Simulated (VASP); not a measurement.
# NbTe2 (P-3m1) in VASP: notebook

NbTe2 is run at these levels: LDA+U; tasks: single point.

All numbers are computed with VASP 6.6.1; they aren't measurements. Logs are shortened: lines on timing, memory, paths and dates and some standing lists are left out, and cuts for length are marked.

## 1. The cell of the first run

It takes space group P-3m1 (No. 164, trigonal). The conventional cell has a = 4.063 Å, b = 4.063 Å, c = 6.554 Å, α = 90.00°, β = 90.00°, γ = 120.00°. Nb (site symmetry -3m) has 6 Te at 2.87 Å within 3.8 Å. Within 3.8 Å of Te (site symmetry 3m) lie 3 Nb at 2.87 Å.

## 2. Single point, LDA+U, collinear spin

Input file INCAR:

```
SYSTEM = NbTe2
ALGO = Normal
EDIFF = 1E-6
ENCUT = 500
GGA = CA
GGA_COMPAT = .False.
ISIF = 2
ISMEAR = 0
ISPIN = 2
LASPH = .True.
LCHARG = .False.
LDAU = .True.
LDAUJ = 0 0
LDAUL = 2 -1
LDAUPRINT = 1
LDAUTYPE = 2
LDAUU = 6 0
LMAXMIX = 4
LORBIT = 11
LREAL = .False.
LWAVE = .False.
MAGMOM = 1.55 -0.17 -0.17
NBANDS = 24
NELM = 200
PREC = Accurate
SIGMA = 0.05
```

Input file KPOINTS:

```
k-points
0
Gamma
  5 5 3
  0 0 0
```

Input file POSCAR:

```
NbTe2
1.0
    4.0628993100      0.0000000000      0.0000000000
   -2.0314496500      3.5185740100      0.0000000000
    0.0000000000      0.0000000000      6.5542998300
Nb Te
1 2
Direct
    0.0000000000      0.0000000000      0.0000000000
    0.3333333333      0.6666666667      0.2520000000
    0.6666666667      0.3333333333      0.7480000000
```

Potentials or basis: VASP PAW LDA potentials, release 64 (Nb_sv, Te).

Started as:

```
cat potpaw_LDA.64/Nb_sv/POTCAR potpaw_LDA.64/Te/POTCAR > POTCAR
mpirun -np 1 vasp_std > vasp.out
```

OUTCAR:

```text
SYSTEM = NbTe2
   EDIFF = 1E-6
   ENCUT = 500
   GGA = CA
   ISIF = 2
   ISMEAR = 0
   ISPIN = 2
   LASPH = .True.
   LORBIT = 11
   LREAL = .False.
   NELM = 200
   PREC = Accurate

 ion  position               nearest neighbor table
   1  0.000  0.000  0.000-   2 2.87   3 2.87   3 2.87   2 2.87   3 2.87   2 2.87
   2  0.333  0.667  0.252-   1 2.87   1 2.87   1 2.87
   3  0.667  0.333  0.748-   1 2.87   1 2.87   1 2.87

  LATTYP: Found a hexagonal cell.
 ALAT       =     4.0628993100
 C/A-ratio  =     1.6132075471

  Lattice vectors:

 A1 = (   4.0628993100,   0.0000000000,   0.0000000000)
 A2 = (  -2.0314496500,   3.5185740100,   0.0000000000)
 A3 = (   0.0000000000,   0.0000000000,   6.5542998300)

Analysis of symmetry for initial positions (statically):
=====================================================================
 Subroutine PRICEL returns:
 Original cell was already a primitive cell.

 Routine SETGRP: Setting up the symmetry group for a
 hexagonal supercell.

 Subroutine GETGRP returns: Found 12 space group operations
 (whereof 12 operations were pure point group operations)
 out of a pool of 24 trial point group operations.

The static configuration has the point symmetry D_3d.

Analysis of symmetry for dynamics (positions and initial velocities):
=====================================================================
 Subroutine PRICEL returns:
 Original cell was already a primitive cell.

 Routine SETGRP: Setting up the symmetry group for a
 hexagonal supercell.

 Subroutine GETGRP returns: Found 12 space group operations
 (whereof 12 operations were pure point group operations)
 out of a pool of 24 trial point group operations.

The dynamic configuration has the point symmetry D_3d.

Analysis of structural, dynamic, and magnetic symmetry:
=====================================================================
 Subroutine PRICEL returns:
 Original cell was already a primitive cell.

 Routine SETGRP: Setting up the symmetry group for a
 hexagonal supercell.

 Subroutine GETGRP returns: Found 12 space group operations
 (whereof 12 operations were pure point group operations)
 out of a pool of 24 trial point group operations.

The overall configuration has the point symmetry D_3d.

 Subroutine INISYM returns: Found 12 space group operations
 (whereof 12 operations are pure point group operations),
 and found     1 'primitive' translations

----------------------------------------------------------------------------------------

                                     Primitive cell

  volume of cell :      93.6977

  direct lattice vectors                    reciprocal lattice vectors
     4.062899310  0.000000000  0.000000000     0.246129654  0.142103022  0.000000000
    -2.031449650  3.518574010  0.000000000     0.000000000  0.284206044  0.000000000
     0.000000000  0.000000000  6.554299830     0.000000000  0.000000000  0.152571598

  length of vectors
     4.062899310  4.062899303  6.554299830     0.284206044  0.284206044  0.152571598

  position of ions in fractional coordinates (direct lattice)
     0.000000000  0.000000000  0.000000000
     0.333333333  0.666666667  0.252000000
     0.666666667  0.333333333  0.748000000

  ion indices of the primitive-cell ions
   primitive index   ion index
                 1           1
                 2           2
                 3           3

----------------------------------------------------------------------------------------

 KPOINTS: k-points

Automatic generation of k-mesh.
 Grid dimensions read from file:
 generate k-points for:    5    5    3

 Generating k-lattice:

  Cartesian coordinates                     Fractional coordinates (reciprocal lattice)
     0.049225931  0.028420604  0.000000000     0.200000000  0.000000000  0.000000000
     0.000000000  0.056841209  0.000000000     0.000000000  0.200000000  0.000000000
     0.000000000  0.000000000  0.050857199     0.000000000  0.000000000  0.333333333

  Length of vectors
     0.056841209  0.056841209  0.050857199

  Shift w.r.t. Gamma in fractional coordinates (k-lattice)
     0.000000000  0.000000000  0.000000000

 Subroutine IBZKPT returns following result:
 ===========================================

 Found     12 irreducible k-points:

 Following reciprocal coordinates:
            Coordinates               Weight
  0.000000  0.000000  0.000000      1.000000
  0.200000 -0.000000  0.000000      6.000000
  0.400000 -0.000000  0.000000      6.000000
  0.200000  0.200000  0.000000      6.000000
  0.400000  0.200000  0.000000      6.000000
  0.000000  0.000000  0.333333      2.000000
  0.200000 -0.000000  0.333333      6.000000
  0.000000  0.200000  0.333333      6.000000
  0.400000 -0.000000  0.333333      6.000000
  0.000000  0.400000  0.333333      6.000000
  0.200000  0.200000  0.333333     12.000000
  0.400000  0.200000  0.333333     12.000000
   k-points           NKPTS =     12   k-points in BZ     NKDIM =     12   number of bands    NBANDS=     24
   number of dos      NEDOS =    301   number of ions     NIONS =      3
   total plane-waves  NPLWV =  43200
   dimension x,y,z NGX =    30 NGY =   30 NGZ =   48
   dimension x,y,z NGXF=    60 NGYF=   60 NGZF=   96
   ions per type =               1   2
   NGX,Y,Z   is equivalent  to a cutoff of  12.28, 12.28, 12.17 a.u.
   NGXF,Y,Z  is equivalent  to a cutoff of  24.55, 24.55, 24.35 a.u.
 SYSTEM =  NbTe2
   PREC   = accura    normal or accurate (medium, high low for compatibility)
   ISTART =      0    job   : 0-new  1-cont  2-samecut
   ICHARG =      2    charge: 1-file 2-atom 10-const
   ISPIN  =      2    spin polarized calculation?
   LNONCOLLINEAR =      F non collinear calculations
   LSORBIT =      F    spin-orbit coupling
   LASPH  =      T    aspherical Exc in radial PAW
   ENCUT  =  500.0 eV  36.75 Ry    6.06 a.u.   7.41  7.41 11.95*2*pi/ulx,y,z
   NELM   =    200;   NELMIN=  2; NELMDL= -5     # of ELM steps
   EDIFF  = 0.1E-05   stopping-criterion for ELM
   LREAL  =      F    real-space projection
   EDIFFG = 0.1E-04   stopping-criterion for IOM
   NSW    =      0    number of steps for IOM
   IBRION =     -1    ionic relax: 0-MD 1-quasi-New 2-CG
   NFREE  =      0    steps in history (QN), initial steepest desc. (CG)
   ISIF   =      2    stress and relaxation
   ISYM   =      2    0-nonsym 1-usesym 2-fastsym
   POTIM  = 0.5000    time-step for ionic-motion
   TEBEG  =    0.0;   TEEND  =   0.0 temperature during run
   PSTRESS=    0.0 pullay stress
   NELECT =      25.0000    total number of electrons
   NUPDOWN=      -1.0000    fix difference up-down
   EMIN   =  10.00;   EMAX   =-10.00  energy-range for DOS
   EFERMI =   0.00;   METHOD = LEGACY
   ISMEAR =     0;   SIGMA  =   0.05  broadening in eV -4-tet -1-fermi 0-gaus
   EFERMI_NEDOS =   21; number of points for ismear=-14 and -15
   IALGO  =     38    algorithm
   IMIX   =      4    mixing-type and parameters
     AMIX     =   0.40;   BMIX     =  1.00
     AMIX_MAG =   1.60;   BMIX_MAG =  1.00
  volume/ion in A,a.u.               =      31.23       210.77
  Fermi-wavevector in a.u.,A,eV,Ry     =   1.053930  1.991639 15.112926  1.110769
  Thomas-Fermi vector in A             =   2.189071
   LORBIT       =     11    0 simple, 1 ext, 2 COOP (PROOUT), +10 PAW based schemes
 LDA+U is selected, type is set to LDAUTYPE =  2
   angular momentum for each species LDAUL =     2   -1
   U (eV)           for each species LDAUU =   6.0  0.0
   J (eV)           for each species LDAUJ =   0.0  0.0
   GGA     = CA    functional components
   LHFCALC =     F    Hartree Fock is set to
   AEXX    =    0.0000 exact exchange contribution
   IVDW    =     0    specifies the selected vdW correction
   LEPSILON=     F    determine dielectric tensor
   LRPA    =     F    only Hartree local field effects (RPA)
 spin polarized calculation
 Gauss-broadening in eV      SIGMA  =   0.05
  energy-cutoff  :      500.00
  volume of cell :       93.70
 maximum number of plane-waves:      2430
 NGX is ok and might be reduce to    30

 number of electron      25.0000014 magnetization     -12.8914142

 number of electron      24.9999998 magnetization      -0.2628511

atom =   1  type =  1  l = 2

 onsite density matrix

spin component  1

  0.0687  0.0000 -0.0000 -0.0424  0.0000
  0.0000  0.0743  0.0000  0.0000 -0.0424
 -0.0000  0.0000 20.7854  0.0000 -0.0000
 -0.0424  0.0000  0.0000  0.0743 -0.0000
  0.0000 -0.0424 -0.0000 -0.0000  0.0687

spin component  2

  0.0555  0.0000 -0.0000 -0.0347  0.0000
  0.0000  0.0615  0.0000  0.0000 -0.0347
 -0.0000  0.0000  0.0161  0.0000 -0.0000
 -0.0347  0.0000  0.0000  0.0615 -0.0000
  0.0000 -0.0347 -0.0000 -0.0000  0.0555

 occupancies and eigenvectors

  o =  0.0161  v =  0.0000  0.0000  0.0000  0.0000  0.0000 -0.0000 -0.0000 -1.0000 -0.0000 -0.0000      0.0000  0.0000  0.0000  0.0000  0.0000  0.0000  0.0000  0.0000  0.0000  0.0000
  o =  0.0237  v =  0.0000  0.0000  0.0000  0.0000  0.0000 -0.2663  0.6300 -0.0000 -0.2440  0.6875      0.0000  0.0000  0.0000  0.0000  0.0000  0.0000  0.0000  0.0000  0.0000  0.0000
  o =  0.0237  v =  0.0000  0.0000  0.0000  0.0000  0.0000 -0.6875 -0.2440  0.0000 -0.6300 -0.2663      0.0000  0.0000  0.0000  0.0000  0.0000  0.0000  0.0000  0.0000  0.0000  0.0000
  o =  0.0290  v =  0.2636 -0.6372 -0.0000  0.2467 -0.6809  0.0000  0.0000  0.0000  0.0000  0.0000      0.0000  0.0000  0.0000  0.0000  0.0000  0.0000  0.0000  0.0000  0.0000  0.0000
  o =  0.0290  v =  0.6809  0.2467  0.0000  0.6372  0.2636  0.0000  0.0000  0.0000  0.0000  0.0000      0.0000  0.0000  0.0000  0.0000  0.0000  0.0000  0.0000  0.0000  0.0000  0.0000
  o =  0.0933  v =  0.0000  0.0000  0.0000  0.0000  0.0000  0.2442  0.6874  0.0000 -0.2665 -0.6300      0.0000  0.0000  0.0000  0.0000  0.0000  0.0000  0.0000  0.0000  0.0000  0.0000
  o =  0.0933  v =  0.0000  0.0000  0.0000  0.0000  0.0000 -0.6300  0.2665  0.0000  0.6874 -0.2442      0.0000  0.0000  0.0000  0.0000  0.0000  0.0000  0.0000  0.0000  0.0000  0.0000
  o =  0.1139  v = -0.2469 -0.6808  0.0000  0.2639  0.6371  0.0000  0.0000  0.0000  0.0000  0.0000      0.0000  0.0000  0.0000  0.0000  0.0000  0.0000  0.0000  0.0000  0.0000  0.0000
  o =  0.1139  v =  0.6371 -0.2639  0.0000 -0.6808  0.2469  0.0000  0.0000  0.0000  0.0000  0.0000      0.0000  0.0000  0.0000  0.0000  0.0000  0.0000  0.0000  0.0000  0.0000  0.0000
  o = 20.7854  v =  0.0000 -0.0000 -1.0000 -0.0000  0.0000  0.0000  0.0000  0.0000  0.0000  0.0000      0.0000  0.0000  0.0000  0.0000  0.0000  0.0000  0.0000  0.0000  0.0000  0.0000

 number of electron      24.9999999 magnetization       2.0014305

 Free energy of the ion-electron system (eV)
  ---------------------------------------------------
  ext. energy  EPLUGINS =         0.00000000
  ---------------------------------------------------
  free energy    TOTEN  =     -1118.68018915 eV

  energy without entropy =    -1118.67607402  energy(sigma->0) =    -1118.67813159

 E-fermi :   5.1673     XC(G=0):  -9.5622

 val. band max:        5.1669459025   @ k =   0.0000   0.4000   0.3333
 cond. band min:       5.1679914114   @ k =   0.2000  -0.0000   0.3333
 fundamental gap:      0.0010455089
 Fermi energy:         5.1673044034

 spin component 1

 k-point     1 :       0.0000    0.0000    0.0000
  band No.  band energies     occupation
      1   -2273.8347      1.00000
      2    -102.1224      1.00000
      3     -46.0915      1.00000
      4     -23.3233      1.00000
      5     -23.3233      1.00000
      6     -21.8026      1.00000
[... 313 lines left out ...]
     23      14.3736      0.00000
     24      14.6631      0.00000
 Fermi energy:         5.1673044034

 spin component 2

 k-point     1 :       0.0000    0.0000    0.0000
  band No.  band energies     occupation
      1     -44.6360      1.00000
      2     -22.2340      1.00000
      3     -22.2340      1.00000
      4     -19.6445      1.00000
      5      -6.1196      1.00000
      6      -4.6101      1.00000
[... 313 lines left out ...]
     23      15.8523      0.00000
     24      16.7031      0.00000

------------------------ aborting loop because EDIFF is reached ----------------------------------------

  FORCE on cell =-STRESS in cart. coord.  units (eV):
  Direction    XX          YY          ZZ          XY          YZ          ZX
  --------------------------------------------------------------------------------------
  -------------------------------------------------------------------------------------
  Total     -275.1563638   -275.1563629   -609.2073685     -0.0000004      0.0000000     -0.0000000
  in kB    -4705.0158369  -4705.0158223 -10417.0962178     -0.0000067      0.0000000     -0.0000000
  external PRESSURE =   -6609.0426257 kB  Pullay stress =       0.0000000 kB

 VOLUME and BASIS-vectors are now :
 -----------------------------------------------------------------------------
  energy-cutoff  :      500.00
  volume of cell :       93.70
      direct lattice vectors                 reciprocal lattice vectors
     4.062899310  0.000000000  0.000000000     0.246129654  0.142103022  0.000000000
    -2.031449650  3.518574010  0.000000000     0.000000000  0.284206044  0.000000000
     0.000000000  0.000000000  6.554299830     0.000000000  0.000000000  0.152571598

 POSITION                                       TOTAL-FORCE (eV/Angst)
 -----------------------------------------------------------------------------------
      0.00000      0.00000      0.00000        -0.000000      0.000000      0.000000
      0.00000      2.34572      1.65168         0.000000      0.000000      1.271924
      2.03145      1.17286      4.90262        -0.000000     -0.000000     -1.271924
 -----------------------------------------------------------------------------------
    total drift:                               -0.000000      0.000000     -0.000000

  FREE ENERGIE OF THE ION-ELECTRON SYSTEM (eV)
  ---------------------------------------------------
  free  energy   TOTEN  =     -1118.6801891529 eV

  energy  without entropy=    -1118.6760740205  energy(sigma->0) =    -1118.67813159

 total charge

# of ion       s       p       d       tot
------------------------------------------
    1        2.153   5.974  19.664  27.790
    2        1.383   2.075   0.025   3.483
    3        1.383   2.075   0.025   3.483
--------------------------------------------------
tot          4.918  10.124  19.714  34.756

 magnetization (x)

# of ion       s       p       d       tot
------------------------------------------
    1        0.009   0.011  19.171  19.191
    2       -0.001  -0.012  -0.000  -0.013
    3       -0.001  -0.012  -0.000  -0.013
--------------------------------------------------
tot          0.007  -0.013  19.171  19.165
```

Wall time 12 min (1 thread of Intel Xeon (Emerald Rapids), shared host); peak memory 0.21 GiB.

The run converged, but its numbers aren't listed here, since they failed a check.

Caveat: the stress differs along the axes, from -1042 to -471 GPa; spin-orbit coupling is left out, which moves the levels of the heavy elements; the U is typed as a test and isn't derived for this compound; forces of over 1 eV/Å act on the atoms, so gaps and moduli don't describe the material at rest.

## 3. Single point, LDA+U, collinear spin

Input file INCAR:

```
SYSTEM = NbTe2
PREC = Accurate
ENCUT = 500
EDIFF = 1E-6
ISMEAR = 0
SIGMA = 0.05
LREAL = .False.
LASPH = .True.
NELM = 200
ALGO = Normal
ISIF = 2
LWAVE = .False.
LCHARG = .False.
ISPIN = 2
MAGMOM = 0.91 -0.11 -0.11
LORBIT = 11
NUPDOWN = 0.75
LMAXMIX = 4
LDAU = .True.
LDAUTYPE = 2
LDAUL = 2 -1
LDAUU = 6 0
LDAUJ = 0 0
LDAUPRINT = 1
NBANDS = 24
GGA_COMPAT = .False.
```

Input file KPOINTS:

```
regular mesh
0
Gamma
  5 5 3
  0 0 0
```

POSCAR is that of step 2.

Potentials or basis: VASP PAW LDA potentials, release 64 (Nb_sv, Te).

Started as:

```
cat potpaw_LDA.64/Nb_sv/POTCAR potpaw_LDA.64/Te/POTCAR > POTCAR
mpirun -np 1 vasp_std > vasp.out
```

Wall time 2.5 min (1 thread of Intel Xeon 8481C, shared host); peak memory 0.2 GiB.

It converged, with:

* Free energy: -14.5077 eV
* Pressure: -5.2 GPa
* Largest force: 0.115 eV/Å
* Net moment: 0.75 μB per cell
* Site moments: Nb +0.68; Te -0.07 μB
* Valence electrons inside the program's atomic spheres: Nb 10.11; Te 3.43

Forces in eV/Å, atoms in the order of the input:
```
Nb   0.000  0.000  0.000
Te   0.000  0.000  0.115
Te   0.000  0.000 -0.115
```

Stress tensor (GPa, compression positive):
```
-7.06  0.00  0.00
 0.00 -7.06  0.00
 0.00  0.00 -1.40
```

Eigenvalues of the final occupation matrices:
| site | spin | trace | eigenvalues |
| --- | --- | --- | --- |
| site 1 d | 1 | 1.30 | 0.19 0.19 0.27 0.33 0.33 |
| site 1 d | 2 | 0.64 | 0.06 0.08 0.08 0.21 0.21 |

Caveat: the stress differs along the axes, from -7 to -1 GPa; spin-orbit coupling is left out, which moves the levels of the heavy elements; the total moment is fixed, so each spin has its own Fermi level and the state may be an excited one; the U is typed as a test and isn't derived for this compound.

## 4. Single point, LDA+U, collinear spin

Edit INCAR of step 3 so:

```diff
@@ -14,5 +14,5 @@
 ISPIN = 2
-MAGMOM = 0.91 -0.11 -0.11
+MAGMOM = 1 -0.1 -0.1
 LORBIT = 11
-NUPDOWN = 0.75
+NUPDOWN = 0.9
 LMAXMIX = 4
```

KPOINTS is that of step 3.

POSCAR is that of step 3.

Started as:

```
cat potpaw_LDA.64/Nb_sv/POTCAR potpaw_LDA.64/Te/POTCAR > POTCAR
mpirun -np 1 vasp_std > vasp.out
```

It took 2.5 min on 1 thread of Intel Xeon 8481C, shared host; peak memory 0.2 GiB.

Results (log left out):

| Item | Value |
| --- | --- |
| Free energy | -14.5297 eV |
| Pressure | -4.9 GPa |
| Largest force | 0.100 eV/Å |
| Net moment | 0.90 μB per cell |
| Site moments | Nb +0.79; Te -0.08 μB |
| Valence electrons inside the program's atomic spheres | Nb 10.12; Te 3.43 |

Forces on the atoms (eV/Å):
```
Nb   0.000  0.000  0.000
Te   0.000  0.000  0.100
Te   0.000  0.000 -0.100
```

Stress tensor (GPa, compression positive):
```
-6.63  0.00  0.00
 0.00 -6.63  0.00
 0.00  0.00 -1.47
```

Eigenvalues of the final occupation matrices:
```tsv
site	spin	trace	eigenvalues
site 1 d	1	1.37	0.20 0.20 0.26 0.35 0.35
site 1 d	2	0.59	0.06 0.06 0.06 0.20 0.20
```

Caveat: the stress differs along the axes, from -7 to -1 GPa; spin-orbit coupling is left out, which moves the levels of the heavy elements; the total moment is fixed, so each spin has its own Fermi level and the state may be an excited one; the U is typed as a test and isn't derived for this compound.

(Continued in part 2 of 2.)
